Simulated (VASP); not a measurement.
# MgCdF4 (P-43m) in VASP: further runs

MgCdF4 is run at these levels: PBE; tasks: single point, relaxation of cell and atoms.

Everything below comes from runs of VASP 6.6.1. Logs are shortened: lines on timing, memory, paths and dates and some standing lists are left out, and cuts for length are marked.

## Step 1: The cell of the first run

The structure is cubic, space group P-43m (No. 215). Conventional cell: a = 4.197 Å, b = 4.197 Å, c = 4.197 Å, α = 90.00°, β = 90.00°, γ = 90.00°. Within 3.7 Å of Mg (site symmetry -43m) lie 16 F at 2.55 to 3.43 Å and 8 Cd at 3.63 Å. Cd (site symmetry -43m) has 4 F at 1.08 Å within 1.5 Å. F (site symmetry 3m) has 1 Cd at 1.08 Å within 1.5 Å.

The cell was generated, and may not be a known phase.

## Step 2: Single point, PBE

File INCAR:

```
SYSTEM = MgCdF4
  PREC = Accurate
  ENCUT = 520
  EDIFF = 1E-7
  ISMEAR = 0
  SIGMA = 0.1
  LREAL = .FALSE.
  LASPH = .TRUE.
  NELM = 80
  ALGO = Normal
  ISIF = 2
  LWAVE = .FALSE.
  LCHARG = .TRUE.
  GGA = PE
  LELF = .TRUE.
  LVHAR = .TRUE.
  NBANDS = 30
```

File KPOINTS:

```
regular mesh
0
G
  4 4 4
  0 0 0
```

File POSCAR:

```
MgCdF4
1.0
    4.1971032800      0.0000000000      0.0000000000
    0.0000000000      4.1971032800      0.0000000000
    0.0000000000      0.0000000000      4.1971032800
Mg Cd F
1 1 4
Direct
    0.5000000000      0.5000000000      0.5000000000
    0.0000000000      0.0000000000      0.0000000000
    0.1492096300      0.1492096300      0.8507903700
    0.1492096300      0.8507903700      0.1492096300
    0.8507903700      0.1492096300      0.1492096300
    0.8507903700      0.8507903700      0.8507903700
```

Potentials or basis: VASP PAW PBE potentials, release 64 (Mg, Cd, F).

The run is started by

```
cat potpaw_PBE.64/Mg/POTCAR potpaw_PBE.64/Cd/POTCAR potpaw_PBE.64/F/POTCAR > POTCAR
mpirun -np 1 vasp_std > vasp.out
```

OUTCAR:

```text
SYSTEM = MgCdF4
   PREC = Accurate
   ENCUT = 520
   EDIFF = 1E-7
   ISMEAR = 0
   LREAL = .FALSE.
   LASPH = .TRUE.
   NELM = 80
   ISIF = 2
   GGA = PE

 ion  position               nearest neighbor table
   1  0.500  0.500  0.500-   3 2.55   4 2.55   5 2.55   6 2.55   2 3.63   2 3.63   2 3.63   2 3.63
                             2 3.63   2 3.63   2 3.63   2 3.63
   2  0.000  0.000  0.000-   3 1.08   4 1.08   5 1.08   6 1.08   1 3.63   1 3.63   1 3.63   1 3.63
                             1 3.63   1 3.63   1 3.63   1 3.63
   3  0.149  0.149  0.851-   2 1.08   4 1.77   5 1.77   6 1.77   1 2.55
   4  0.149  0.851  0.149-   2 1.08   3 1.77   5 1.77   6 1.77   1 2.55
   5  0.851  0.149  0.149-   2 1.08   3 1.77   4 1.77   6 1.77   1 2.55
   6  0.851  0.851  0.851-   2 1.08   3 1.77   4 1.77   5 1.77   1 2.55

 -----------------------------------------------------------------------------
|                                                                             |
|           W    W    AA    RRRRR   N    N  II  N    N   GGGG   !!!           |
|           W    W   A  A   R    R  NN   N  II  NN   N  G    G  !!!           |
|           W    W  A    A  R    R  N N  N  II  N N  N  G       !!!           |
|           W WW W  AAAAAA  RRRRR   N  N N  II  N  N N  G  GGG   !            |
|           WW  WW  A    A  R   R   N   NN  II  N   NN  G    G                |
|           W    W  A    A  R    R  N    N  II  N    N   GGGG   !!!           |
|                                                                             |
|     The distance between some ions is very small. Please check the          |
|     nearest-neighbor list in the OUTCAR file.                               |
|     I HOPE YOU KNOW WHAT YOU ARE DOING!                                     |
|                                                                             |
 -----------------------------------------------------------------------------

  LATTYP: Found a simple cubic cell.
 ALAT       =     4.1971032800

  Lattice vectors:

 A1 = (   4.1971032800,   0.0000000000,   0.0000000000)
 A2 = (   0.0000000000,   4.1971032800,   0.0000000000)
 A3 = (   0.0000000000,   0.0000000000,   4.1971032800)

Analysis of symmetry for initial positions (statically):
=====================================================================
 Subroutine PRICEL returns:
 Original cell was already a primitive cell.

 Routine SETGRP: Setting up the symmetry group for a
 simple cubic supercell.

 Subroutine GETGRP returns: Found 24 space group operations
 (whereof 24 operations were pure point group operations)
 out of a pool of 48 trial point group operations.

The static configuration has the point symmetry T_d .

Analysis of symmetry for dynamics (positions and initial velocities):
=====================================================================
 Subroutine PRICEL returns:
 Original cell was already a primitive cell.

 Routine SETGRP: Setting up the symmetry group for a
 simple cubic supercell.

 Subroutine GETGRP returns: Found 24 space group operations
 (whereof 24 operations were pure point group operations)
 out of a pool of 48 trial point group operations.

The dynamic configuration has the point symmetry T_d .

 Subroutine INISYM returns: Found 24 space group operations
 (whereof 24 operations are pure point group operations),
 and found     1 'primitive' translations

----------------------------------------------------------------------------------------

                                     Primitive cell

  volume of cell :      73.9348

  direct lattice vectors                    reciprocal lattice vectors
     4.197103280  0.000000000  0.000000000     0.238259565  0.000000000  0.000000000
     0.000000000  4.197103280  0.000000000     0.000000000  0.238259565  0.000000000
     0.000000000  0.000000000  4.197103280     0.000000000  0.000000000  0.238259565

  length of vectors
     4.197103280  4.197103280  4.197103280     0.238259565  0.238259565  0.238259565

  position of ions in fractional coordinates (direct lattice)
     0.500000000  0.500000000  0.500000000
     0.000000000  0.000000000  0.000000000
     0.149209630  0.149209630  0.850790370
     0.149209630  0.850790370  0.149209630
     0.850790370  0.149209630  0.149209630
     0.850790370  0.850790370  0.850790370

  ion indices of the primitive-cell ions
   primitive index   ion index
                 1           1
                 2           2
                 3           3
                 4           4
                 5           5
                 6           6

----------------------------------------------------------------------------------------

 KPOINTS: regular mesh

Automatic generation of k-mesh.
 Grid dimensions read from file:
 generate k-points for:    4    4    4

 Generating k-lattice:

  Cartesian coordinates                     Fractional coordinates (reciprocal lattice)
     0.059564891  0.000000000  0.000000000     0.250000000  0.000000000  0.000000000
     0.000000000  0.059564891  0.000000000     0.000000000  0.250000000  0.000000000
     0.000000000  0.000000000  0.059564891     0.000000000  0.000000000  0.250000000

  Length of vectors
     0.059564891  0.059564891  0.059564891

  Shift w.r.t. Gamma in fractional coordinates (k-lattice)
     0.000000000  0.000000000  0.000000000

 Subroutine IBZKPT returns following result:
 ===========================================

 Found     10 irreducible k-points:

 Following reciprocal coordinates:
            Coordinates               Weight
  0.000000  0.000000  0.000000      1.000000
  0.250000  0.000000  0.000000      6.000000
  0.500000  0.000000  0.000000      3.000000
  0.250000  0.250000  0.000000     12.000000
  0.500000  0.250000  0.000000     12.000000
  0.500000  0.500000  0.000000      3.000000
  0.250000  0.250000  0.250000      8.000000
  0.500000  0.250000  0.250000     12.000000
  0.500000  0.500000  0.250000      6.000000
  0.500000  0.500000  0.500000      1.000000
   k-points           NKPTS =     10   k-points in BZ     NKDIM =     10   number of bands    NBANDS=     30
   number of dos      NEDOS =    301   number of ions     NIONS =      6
   total plane-waves  NPLWV =  32768
   dimension x,y,z NGX =    32 NGY =   32 NGZ =   32
[... 35 lines left out ...]
  volume/ion in A,a.u.               =      12.32        83.16
  Fermi-wavevector in a.u.,A,eV,Ry     =   1.355839  2.562165 25.011599  1.838301
  Thomas-Fermi vector in A             =   2.482893
   LORBIT       =      0    0 simple, 1 ext, 2 COOP (PROOUT), +10 PAW based schemes
   GGA     = PE    functional components
   LHFCALC =     F    Hartree Fock is set to
   AEXX    =    0.0000 exact exchange contribution
   IVDW    =     0    specifies the selected vdW correction
   LEPSILON=     F    determine dielectric tensor
   LRPA    =     F    only Hartree local field effects (RPA)
 non-spin polarized calculation
 Gauss-broadening in eV      SIGMA  =   0.10
  energy-cutoff  :      520.00
  volume of cell :       73.93
 maximum number of plane-waves:      2012
 NGX is ok and might be reduce to    32

 number of electron      42.0000056 magnetization

 Free energy of the ion-electron system (eV)
  ---------------------------------------------------
  ext. energy  EPLUGINS =         0.00000000
  ---------------------------------------------------
  free energy    TOTEN  =       216.74316619 eV

  energy without entropy =      216.78651583  energy(sigma->0) =      216.76484101

 E-fermi :   6.6587     XC(G=0):  -9.9125

 val. band max:        6.6511013507   @ k =   0.2500   0.0000   0.0000
 cond. band min:       6.7314137049   @ k =   0.5000   0.2500   0.2500
 fundamental gap:      0.0803123542
 Fermi energy:         6.6587399723

 k-point     1 :       0.0000    0.0000    0.0000
  band No.  band energies     occupation
      1     -34.5417      2.00000
      2     -34.5417      2.00000
      3     -34.5417      2.00000
      4     -29.4201      2.00000
      5     -25.1037      2.00000
      6     -25.1037      2.00000
[... 22 lines left out ...]
     29      16.0335      0.00000
     30      16.0335      0.00000

 k-point     2 :       0.2500    0.0000    0.0000
  band No.  band energies     occupation
      1     -34.5440      2.00000
      2     -34.5440      2.00000
      3     -34.5435      2.00000
      4     -29.4041      2.00000
      5     -25.1036      2.00000
      6     -25.0868      2.00000
[... 22 lines left out ...]
     29      14.0878      0.00000
     30      15.3023      0.00000

 k-point     3 :       0.5000    0.0000    0.0000
  band No.  band energies     occupation
      1     -34.5455      2.00000
      2     -34.5454      2.00000
      3     -34.5454      2.00000
      4     -29.3874      2.00000
      5     -25.1026      2.00000
      6     -25.0693      2.00000
[... 22 lines left out ...]
     29      13.2166      0.00000
     30      14.2949      0.00000

 k-point     4 :       0.2500    0.2500    0.0000
  band No.  band energies     occupation
      1     -34.5456      2.00000
      2     -34.5453      2.00000
      3     -34.5452      2.00000
      4     -29.3877      2.00000
      5     -25.0945      2.00000
      6     -25.0781      2.00000
[... 22 lines left out ...]
     29      14.3986      0.00000
     30      14.8114      0.00000

 k-point     5 :       0.5000    0.2500    0.0000
  band No.  band energies     occupation
      1     -34.5472      2.00000
      2     -34.5470      2.00000
      3     -34.5467      2.00000
      4     -29.3714      2.00000
      5     -25.0915      2.00000
      6     -25.0630      2.00000
[... 22 lines left out ...]
     29      13.2976      0.00000
     30      14.5365      0.00000

 k-point     6 :       0.5000    0.5000    0.0000
  band No.  band energies     occupation
      1     -34.5485      2.00000
      2     -34.5484      2.00000
      3     -34.5484      2.00000
      4     -29.3553      2.00000
      5     -25.0842      2.00000
      6     -25.0519      2.00000
[... 22 lines left out ...]
     29      13.2313      0.00000
     30      13.7220      0.00000

 k-point     7 :       0.2500    0.2500    0.2500
  band No.  band energies     occupation
      1     -34.5471      2.00000
      2     -34.5468      2.00000
      3     -34.5468      2.00000
      4     -29.3718      2.00000
      5     -25.0776      2.00000
      6     -25.0776      2.00000
[... 22 lines left out ...]
     29      14.4551      0.00000
     30      14.4551      0.00000

 k-point     8 :       0.5000    0.2500    0.2500
  band No.  band energies     occupation
      1     -34.5487      2.00000
      2     -34.5486      2.00000
      3     -34.5483      2.00000
      4     -29.3558      2.00000
      5     -25.0770      2.00000
      6     -25.0601      2.00000
[... 22 lines left out ...]
     29      15.1911      0.00000
     30      15.2715      0.00000

 k-point     9 :       0.5000    0.5000    0.2500
  band No.  band energies     occupation
      1     -34.5500      2.00000
      2     -34.5496      2.00000
      3     -34.5496      2.00000
      4     -29.3398      2.00000
      5     -25.0674      2.00000
      6     -25.0509      2.00000
[... 22 lines left out ...]
     29      15.0919      0.00000
     30      16.3414      0.00000

 k-point    10 :       0.5000    0.5000    0.5000
  band No.  band energies     occupation
      1     -34.5514      2.00000
      2     -34.5514      2.00000
      3     -34.5514      2.00000
      4     -29.3250      2.00000
      5     -25.0500      2.00000
      6     -25.0500      2.00000
[... 22 lines left out ...]
     29      13.6907      0.00000
     30      18.2262      0.00000

------------------------ aborting loop because EDIFF is reached ----------------------------------------

  FORCE on cell =-STRESS in cart. coord.  units (eV):
  Direction    XX          YY          ZZ          XY          YZ          ZX
  --------------------------------------------------------------------------------------
  -------------------------------------------------------------------------------------
  Total      398.3658732    398.3658732    398.3658732      0.0000000      0.0000000      0.0000000
  in kB     8632.6421891   8632.6421891   8632.6421891      0.0000000      0.0000000      0.0000000
  external PRESSURE =    8632.6421891 kB  Pullay stress =       0.0000000 kB

 VOLUME and BASIS-vectors are now :
 -----------------------------------------------------------------------------
  energy-cutoff  :      520.00
  volume of cell :       73.93
      direct lattice vectors                 reciprocal lattice vectors
     4.197103280  0.000000000  0.000000000     0.238259565  0.000000000  0.000000000
     0.000000000  4.197103280  0.000000000     0.000000000  0.238259565  0.000000000
     0.000000000  0.000000000  4.197103280     0.000000000  0.000000000  0.238259565

 POSITION                                       TOTAL-FORCE (eV/Angst)
 -----------------------------------------------------------------------------------
      2.09855      2.09855      2.09855         0.000000      0.000000      0.000000
      0.00000      0.00000      0.00000         0.000000      0.000000      0.000000
      0.62625      0.62625      3.57086       156.334898    156.334898   -156.334898
      0.62625      3.57086      0.62625       156.334898   -156.334898    156.334898
      3.57086      0.62625      0.62625      -156.334898    156.334898    156.334898
      3.57086      3.57086      3.57086      -156.334898   -156.334898   -156.334898
 -----------------------------------------------------------------------------------
    total drift:                                0.000000      0.000000      0.000000

  FREE ENERGIE OF THE ION-ELECTRON SYSTEM (eV)
  ---------------------------------------------------
  free  energy   TOTEN  =       216.7431661896 eV

  energy  without entropy=      216.7865158293  energy(sigma->0) =      216.76484101
```

Wall time 34 s (1 thread of Intel Xeon 8481C, shared host); peak memory 0.18 GiB.

The run converged, but its numbers aren't listed here, since they failed a check.

Caveat: the k points lie up to 0.37 Å⁻¹ apart; atoms lie so close that the PAW spheres overlap strongly, which falsifies energies and pressures; semilocal functionals underestimate gaps, and a narrow one can read as zero; forces of over 1 eV/Å act on the atoms, so gaps and moduli don't describe the material at rest.

## Step 3: Single point, PBE

This run uses another cell than the first one, of 16.79 Å³/atom.

File INCAR:

```
SYSTEM = MgCdF4
PREC = Accurate
ENCUT = 520
EDIFF = 1E-6
ISMEAR = 0
SIGMA = 0.02
LREAL = .False.
LASPH = .True.
NELM = 100
ALGO = Normal
ISIF = 2
LWAVE = .False.
LCHARG = .False.
GGA = PE
NBANDS = 30
```

File KPOINTS:

```
regular mesh
0
Gamma
  6 6 6
  0 0 0
```

File POSCAR:

```
MgCdF4
1.0
    4.6526430186      0.0000000000      0.0000000000
    0.0000000000      4.6526430186      0.0000000000
    0.0000000000      0.0000000000      4.6526430186
Mg Cd F
1 1 4
Direct
    0.5000000000      0.5000000000      0.5000000000
    0.0000000000      0.0000000000      0.0000000000
    0.2659396854      0.2659396854      0.7340603146
    0.2659396854      0.7340603146      0.2659396854
    0.7340603146      0.2659396854      0.2659396854
    0.7340603146      0.7340603146      0.7340603146
```

Potentials or basis: VASP PAW PBE potentials, release 64 (Mg, Cd, F).

The run is started by

```
cat potpaw_PBE.64/Mg/POTCAR potpaw_PBE.64/Cd/POTCAR potpaw_PBE.64/F/POTCAR > POTCAR
mpirun -np 1 vasp_std > vasp.out
```

Wall time 47 s (1 thread of Intel Xeon 8481C, shared host); peak memory 0.23 GiB.

Results (log left out):

```yaml
Free_energy: -25.5064 eV
Pressure: 0.2 GPa
Largest_force: 0.119 eV/Å
Band_gap_on_the_k_mesh: 4.12 eV (least direct gap 4.23 eV)
```

Forces on the atoms (eV/Å):
```
Mg   0.000  0.000  0.000
Cd   0.000  0.000  0.000
F    0.068  0.068 -0.068
F    0.068 -0.068  0.068
F   -0.068  0.068  0.068
F   -0.068 -0.068 -0.068
```

Levels at points of the mesh, in eV from the valence-band top:
| k point | band 17 | band 18 | band 19 | band 20 | band 21 | band 22 | band 23 | band 24 | band 25 | band 26 |
| --- | --- | --- | --- | --- | --- | --- | --- | --- | --- | --- |
| (0.00, 0.00, 0.00) | -0.46 | -0.46 | -0.11 | -0.11 | -0.11 | 4.12 | 9.94 | 9.94 | 9.94 | 11.45 |
| (0.50, 0.00, 0.00) | -0.48 | -0.47 | -0.47 | -0.19 | -0.19 | 5.72 | 7.60 | 10.97 | 10.97 | 12.60 |
| (0.50, 0.50, 0.00) | -0.52 | -0.35 | -0.29 | -0.29 | 0.00 | 6.43 | 9.22 | 9.22 | 10.16 | 12.46 |
| (0.50, 0.50, 0.50) | -0.21 | -0.21 | -0.21 | -0.15 | -0.15 | 6.68 | 10.10 | 10.10 | 10.10 | 11.46 |

A k mesh can miss the band edges.

## Step 4: Relaxation of cell and atoms, PBE

This run uses another cell than the first one, of 16.75 Å³/atom.

File INCAR:

```
SYSTEM = MgCdF4
ALGO = Normal ; EDIFF = 1E-6
EDIFFG = -0.01 ; ENCUT = 600
GGA = PE ; IBRION = 2
ISIF = 3 ; ISMEAR = 0
LASPH = .True. ; LCHARG = .False.
LREAL = .False. ; LWAVE = .False.
NELM = 60 ; NSW = 100
PREC = Accurate ; SIGMA = 0.02
```

File KPOINTS:

```
k-points
0
Gamma
  6 6 6
  0 0 0
```

File POSCAR:

```
MgCdF4
1.0
    4.6491126647      0.0000000000      0.0000000000
    0.0000000000      4.6491126647      0.0000000000
    0.0000000000      0.0000000000      4.6491126647
Mg Cd F
1 1 4
Direct
    0.5000000000      0.5000000000      0.5000000000
    0.0000000000      0.0000000000      0.0000000000
    0.2659311961      0.2659311961      0.7340688039
    0.2659311961      0.7340688039      0.2659311961
    0.7340688039      0.2659311961      0.2659311961
    0.7340688039      0.7340688039      0.7340688039
```

The run is started by

```
cat potpaw_PBE.64/Mg/POTCAR potpaw_PBE.64/Cd/POTCAR potpaw_PBE.64/F/POTCAR > POTCAR
mpirun -np 1 vasp_std > vasp.out
```

Wall time 34 s (1 thread of Intel Xeon 8481C, shared host); peak memory 0.29 GiB.

It converged, with:

| Quantity | Value |
| --- | --- |
| Free energy | -25.5145 eV |
| Relaxed volume | 16.79 Å³/atom |
| Relaxed cell | a = 4.653 Å, b = 4.653 Å, c = 4.653 Å, α = 90.00°, β = 90.00°, γ = 90.00° |
| Space group after relaxing (to 0.1 Å) | P-43m (No. 215) |
| Energy gained by relaxing | 0.3 meV/atom |
| Ionic steps | 2 |
| Pressure after relaxing | 0.0 GPa |
| Largest force after relaxing | 0.005 eV/Å |
| Band gap on the k mesh | 4.10 eV (least direct gap 4.22 eV) |

Forces on the atoms (eV/Å):
```
Mg   0.000  0.000  0.000
Cd   0.000  0.000  0.000
F   -0.003 -0.003  0.003
F   -0.003  0.003 -0.003
F    0.003 -0.003 -0.003
F    0.003  0.003  0.003
```

The path:
```
step  energy change (eV)  largest force (eV/Å)  pressure (GPa)  volume (Å³)
   1              0.0000                0.1195            0.18       100.49
   2             -0.0015                0.0046            0.00       100.76
```

Final structure:
```
Mg Cd F
1.0
     4.65338    0.00000    0.00000
     0.00000    4.65338    0.00000
     0.00000    0.00000    4.65338
Mg Cd F
1 1 4
Direct
  0.50000 0.50000 0.50000
  0.00000 0.00000 0.00000
  0.26665 0.26665 0.73335
  0.26665 0.73335 0.26665
  0.73335 0.26665 0.26665
  0.73335 0.73335 0.73335
```

Levels at points of the mesh, in eV from the valence-band top:
| k point | band 17 | band 18 | band 19 | band 20 | band 21 | band 22 | band 23 | band 24 | band 25 |
| --- | --- | --- | --- | --- | --- | --- | --- | --- | --- |
| (0.00, 0.00, 0.00) | -0.45 | -0.45 | -0.12 | -0.12 | -0.12 | 4.10 | 9.94 | 9.94 | 9.94 |
| (0.50, 0.00, 0.00) | -0.48 | -0.47 | -0.47 | -0.19 | -0.19 | 5.69 | 7.60 | 10.96 | 10.96 |
| (0.50, 0.50, 0.00) | -0.52 | -0.35 | -0.29 | -0.29 | 0.00 | 6.38 | 9.21 | 9.21 | 10.19 |
| (0.50, 0.50, 0.50) | -0.20 | -0.20 | -0.20 | -0.16 | -0.16 | 6.62 | 10.07 | 10.07 | 10.07 |

The gap in the log of VASP goes by the Fermi energy; the results here count the filled bands.